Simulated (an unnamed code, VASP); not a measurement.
# Si in VASP and in the unnamed code

```
Si
1.0
    -2.34398    2.34398    1.34845
     2.34398   -2.34398    1.34845
     2.34398    2.34398   -1.34845
Si
2
Direct
  0.25000 0.75000 0.50000
  0.50000 0.50000 0.00000
```

Alike in both runs: task single point; functional LDA; k mesh 28 × 28 × 28; occupations gaussian, width 0.15 eV; no spin polarisation.

```csv
,VASP,unnamed code
version,VASP 6.6.1,unnamed code
potentials or method,"VASP PAW LDA potentials, release 64 (Si)","scalar-relativistic, plane waves, PAW"
plane-wave cutoff (eV),520,420
valence electrons in the cell,8,8
```

The unnamed code gave:

- gap on the k mesh at the Fermi level (eV): none
- pressure (GPa): 0.7
- traceless stress, the component that is largest in VASP (GPa): -2.85

**Question.** What did VASP give for the same quantities?

**Answer.** gap on the k mesh at the Fermi level (eV): none; pressure (GPa): 0.8; traceless stress, the component that is largest in VASP (GPa): -2.87.

LDA's correlation is that of Perdew and Zunger in VASP and of Perdew and Wang (1992) in the unnamed code. A gap of «none» marks a metal or a gap that the smearing closes.

Run times:

|  | VASP | unnamed code |
| --- | --- | --- |
| wall time | not given | 53 s |
| run on | 1 core | 1 thread |
| processor | Intel Xeon 8259CL | Intel Xeon at 2.5 GHz (Skylake/Cascade Lake) |
| launch command | `mpirun -np 1 vasp_std > vasp.out` | `dft run input.yaml --threads 1 --pin off --max-ram 2560MiB --backend cpu --events-out ev --progress --plain --runs-dir out` |

Each run was timed once on a host shared with other jobs, which can slow it. A time includes anything else that the run computed. The unnamed code was a development build.
